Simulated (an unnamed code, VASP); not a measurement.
**SrTe: VASP beside the unnamed code**

File INCAR:

```
  ALGO = Normal
  EDIFF = 1E-6
  ENCUT = 500
  GGA = PS
  GGA_COMPAT = False
  ISIF = 2
  ISMEAR = 0
  LASPH = True
  LCHARG = True
  LELF = True
  LREAL = False
  LVHAR = True
  LWAVE = False
  NBANDS = 15
  NELM = 120
  PREC = Accurate
  SIGMA = 0.1
```

The input KPOINTS:

```
k-points
0
Gamma
  4 4 4
```

File POSCAR:

```
SrTe
1.0
    0.0000000000      3.4388043546      3.4388043546
    3.4388043546      0.0000000000      3.4388043546
    3.4388043546      3.4388043546      0.0000000000
Sr Te
1 1
Direct
    0.0000000000      0.0000000000      0.0000000000
    0.7500000000      0.7500000000      0.7500000000
```

Input for the unnamed code:

```yaml
crystal:
  lattice:
    - [0.0, 3.4388043546, 3.4388043546]
    - [3.4388043546, 0.0, 3.4388043546]
    - [3.4388043546, 3.4388043546, 0.0]
  atoms:
    - { symbol: Sr, position: [0.0, 0.0, 0.0] }
    - { symbol: Te, position: [0.75, 0.75, 0.75] }
basis:
  ecutwfc: 420
kpoints:
  mp_grid: { grid: [4, 4, 4] }
hamiltonian:
  xc: pbesol
scf:
  occupations: { method: gaussian, width: 0.1 }
output:
  forces: true
  stress: true
  eigenvalues: true
```

Alike in both runs: task single point; functional PBEsol; k mesh 4 × 4 × 4; occupations gaussian, width 0.1 eV; no spin polarisation.

```csv
,VASP,unnamed code
version,VASP 6.6.1,unnamed code
potentials or method,"VASP PAW PBE potentials, release 64 (Sr_sv, Te)","scalar-relativistic, plane waves, PAW"
plane-wave cutoff (eV),500,420
valence electrons in the cell,16,26
```

|  | VASP | unnamed code | unnamed code less VASP |
| --- | --- | --- | --- |
| gap on the k mesh at the Fermi level (eV) | 2.83 | 2.85 | +0.017 |
| least direct gap on the mesh (eV) | 2.83 | 2.85 | +0.017 |
| pressure (GPa) | 7.2 | 7.1 | -0.17 |

VASP's potentials were made for PBE, not for PBEsol. VASP's potentials hold 16 valence electrons a cell and the unnamed code's 26, so a difference there can come from the potentials and not from the codes.

Neither program's run includes spin-orbit coupling.

Time and hardware:

- unnamed code: 2.8 s of wall time on 1 thread (processor not recorded), started by `dft run input.yaml --threads 1 --pin off --max-ram 1331MiB --backend cpu --events-out ev --progress --plain --runs-dir out`.

Each run was timed once on a shared host, so it is rough. A run may also have computed things that aren't shown. The unnamed code was a development build. These times show the scale of the cost.
